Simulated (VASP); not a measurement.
**FeNi3: single point with PBE**

The system is FeNi3.

```
CELL_PARAMETERS angstrom
3.52059 0.00000 0.00000
0.00000 3.52059 0.00000
0.00000 0.00000 3.52059
ATOMIC_POSITIONS crystal
Fe 0.00000 0.00000 0.00000
Ni 0.00000 0.50000 0.50000
Ni 0.50000 0.00000 0.50000
Ni 0.50000 0.50000 0.00000
```

```json
{
 "Program": "VASP 6.6.1",
 "Task": "single point",
 "Functional": "PBE",
 "Potentials or basis": "VASP PAW PBE potentials, release 64 (Fe, Ni)",
 "Cutoff": "520 eV",
 "k mesh": "12 × 12 × 12",
 "Occupations": "gaussian, width 0.05 eV",
 "Spin": "no spin polarisation",
 "Dipole correction": "no",
 "Further INCAR settings": "ALGO = Normal; EDIFF = 1e-06; NBANDS = 27"
}
```

* Pressure: -4.3 GPa
* Band gap on the k mesh: zero (bands 19 and 20 overlap by 1.06 eV)

Levels at points of the mesh, in eV from the Fermi level:
```
           k point  band 16  band 17  band 18  band 19  band 20  band 21  band 22  band 23
(0.00, 0.00, 0.00)    -0.02     0.34     0.34     0.66     0.66     0.66     2.61     2.61
(0.50, 0.00, 0.00)    -0.66    -0.66    -0.60    -0.30    -0.05    -0.02     0.65     8.13
(0.50, 0.50, 0.00)    -1.06    -0.96    -0.51    -0.40    -0.40     1.29     1.29     1.90
(0.50, 0.50, 0.50)    -0.23    -0.13    -0.13    -0.13     0.32     0.32     0.32     0.37
```

It took 2.3 min on 1 thread of Intel Xeon 8259CL, with other jobs on the host, peak memory 0.22 GiB.

Caveat: the cell stands under tension; the run has no spin polarisation. Spin polarisation is off, so any magnetic state and its effect on volume and gap are missing.
